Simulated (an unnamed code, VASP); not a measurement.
# Ir3Ru2: VASP beside the unnamed code

File INCAR:

```
PREC     = Accurate       # precision mode
ENCUT    = 500            # plane-wave cutoff, eV
EDIFF    = 1E-6           # SCF threshold, eV
ISMEAR   = 0              # smearing method
SIGMA    = 0.2            # smearing width, eV
LREAL    = F              # projectors in reciprocal space
LASPH    = T              # aspherical terms in the spheres
NELM     = 300            # most SCF steps
ALGO     = All            # electronic algorithm
ISIF     = 2              # what is computed and relaxed
LWAVE    = F              # write WAVECAR
LCHARG   = F              # write CHGCAR
GGA      = PE             # functional
NBANDS   = 66             # bands
GGA_COMPAT= F            
ISEARCH  = 1            
KPAR     = 4
```

The input KPOINTS:

```
Automatic mesh
0
Gamma
  12 12 1
```

The input POSCAR:

```
Ir3Ru2
1.0
    2.7398362281      0.0000000000      0.0000000000
   -1.3699181140      2.3727677757      0.0000000000
    0.0000000000      0.0000000000     21.8756205000
Ru Ir
4 6
Direct
    0.6666666667      0.3333333333      0.0997930000
    0.6666666667      0.3333333333      0.2986790000
    0.6666666667      0.3333333333      0.7013210000
    0.6666666667      0.3333333333      0.9002070000
    0.3333333333      0.6666666667      0.0000000000
    0.3333333333      0.6666666667      0.1991900000
    0.3333333333      0.6666666667      0.3971630000
    0.3333333333      0.6666666667      0.6028370000
    0.3333333333      0.6666666667      0.8008100000
    0.6666666667      0.3333333333      0.5000000000
```

Input for the unnamed code:

```yaml
crystal:
  lattice:
    - [2.7398362281, 0.0, 0.0]
    - [-1.369918114, 2.3727677757, 0.0]
    - [0.0, 0.0, 21.8756205]
  atoms:
    - { symbol: Ru, position: [0.6666666667, 0.3333333333, 0.099793] }
    - { symbol: Ru, position: [0.6666666667, 0.3333333333, 0.298679] }
    - { symbol: Ru, position: [0.6666666667, 0.3333333333, 0.701321] }
    - { symbol: Ru, position: [0.6666666667, 0.3333333333, 0.900207] }
    - { symbol: Ir, position: [0.3333333333, 0.6666666667, 0.0] }
    - { symbol: Ir, position: [0.3333333333, 0.6666666667, 0.19919] }
    - { symbol: Ir, position: [0.3333333333, 0.6666666667, 0.397163] }
    - { symbol: Ir, position: [0.3333333333, 0.6666666667, 0.602837] }
    - { symbol: Ir, position: [0.3333333333, 0.6666666667, 0.80081] }
    - { symbol: Ir, position: [0.6666666667, 0.3333333333, 0.5] }
basis:
  ecutwfc: 420
kpoints:
  mp_grid: { grid: [12, 12, 1] }
hamiltonian:
  xc: pbe
scf:
  occupations: { method: gaussian, width: 0.2 }
  lower_state_search: "off"
output:
  forces: true
  stress: true
  eigenvalues: true
```

Alike in both runs: task single point; functional PBE; k mesh 12 × 12 × 1; occupations gaussian, width 0.2 eV; no spin polarisation.

|  | VASP | unnamed code |
| --- | --- | --- |
| version | VASP 6.6.1 | unnamed code |
| potentials or method | VASP PAW PBE potentials, release 64 (Ru_pv, Ir) | scalar-relativistic, plane waves, PAW |
| plane-wave cutoff (eV) | 500 | 420 |
| valence electrons in the cell | 110 | 166 |

```tsv
	VASP	unnamed code	unnamed code less VASP
gap on the k mesh at the Fermi level (eV)	none	none	-
pressure (GPa)	0.5	0.3	-0.25
traceless stress, the component that is largest in VASP (GPa)	0.23	0.22	-0.013
rms of the force components (eV/Å)	0.016	0.009	-0.0067
```

Atom by atom the forces differ by 0.007 eV/Å (rms over components). A gap of «none» marks a metal or a gap that the smearing closes. VASP's potentials hold 110 valence electrons a cell and the unnamed code's 166, so a difference there can come from the potentials and not from the codes.

Neither program's run includes spin-orbit coupling.

Time and hardware:

- unnamed code: 4.9 s of wall time on 4 threads of an Intel Xeon Platinum 8259CL (Skylake/Cascade Lake), started by `dft run input.yaml --threads 4 --pin off --max-ram 8192MiB --backend cpu --events-out ev --progress --plain --runs-dir out`.

Each run was timed once on a host shared with other jobs, which can slow it. A time includes anything else that the run computed. The unnamed code was a development build. These times show the scale of the cost.
